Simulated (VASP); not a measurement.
Input of a VASP 6.6.1 run:

File INCAR:

```
SYSTEM = Tl3S
PREC     = Accurate       ! precision mode
ENCUT    = 520            ! plane-wave cutoff, eV
EDIFF    = 1E-7           ! SCF threshold, eV
ISMEAR   = -1             ! smearing method
SIGMA    = 0.05           ! smearing width, eV
LREAL    = .FALSE.        ! projectors in reciprocal space
LASPH    = .TRUE.         ! aspherical terms in the spheres
NELM     = 60             ! most SCF steps
ALGO     = Normal         ! electronic algorithm
ISIF     = 2              ! what is computed and relaxed
LWAVE    = .FALSE.        ! write WAVECAR
LCHARG   = .TRUE.         ! write CHGCAR
GGA      = PE             ! functional
LELF     = .TRUE.         ! ELF
LVHAR    = .TRUE.       
NBANDS   = 30             ! bands
LUSENCCL = .FALSE.
```

File KPOINTS:

```
regular mesh
0
G
  8 8 8
  0 0 0
```

The input POSCAR:

```
Tl3S
1.0
   -2.3509700000      2.3509700000      5.1428010000
    2.3509700000     -2.3509700000      5.1428010000
    2.3509700000      2.3509700000     -5.1428010000
Tl S
3 1
Direct
    0.4937310000      0.5068150000      0.0017980000
    0.2532220000      0.7625890000      0.5120600000
    0.7582310000      0.2461470000      0.5082550000
    0.0042780000     -0.0067530000     -0.0022640000
```

Potentials or basis: VASP PAW PBE potentials, release 64 (Tl_d, S).

The run is started by

```console
$ cat potpaw_PBE.64/Tl_d/POTCAR potpaw_PBE.64/S/POTCAR > POTCAR
$ mpirun -np 1 vasp_std > vasp.out
```

(1) Estimate the pressure.

(2) Predict the band gap on the k mesh.

(3) Predict the largest force.

Results:

(1) 0.1 GPa.

(2) zero (an odd number of electrons rules out a gap without spin polarisation).

(3) 0.159 eV/Å.

Caveat: the cell differs from its parent crystal (atoms moved at random); spin-orbit coupling is left out, which moves the levels of the heavy elements.

Time and hardware: the PBE single point behind this (4 atoms in its input) needed 20 min of wall time on one NVIDIA H100 GPU, with one MPI rank of Intel Xeon Platinum 8481C (Sapphire Rapids). The host and GPU were shared with other jobs, which can slow a run.
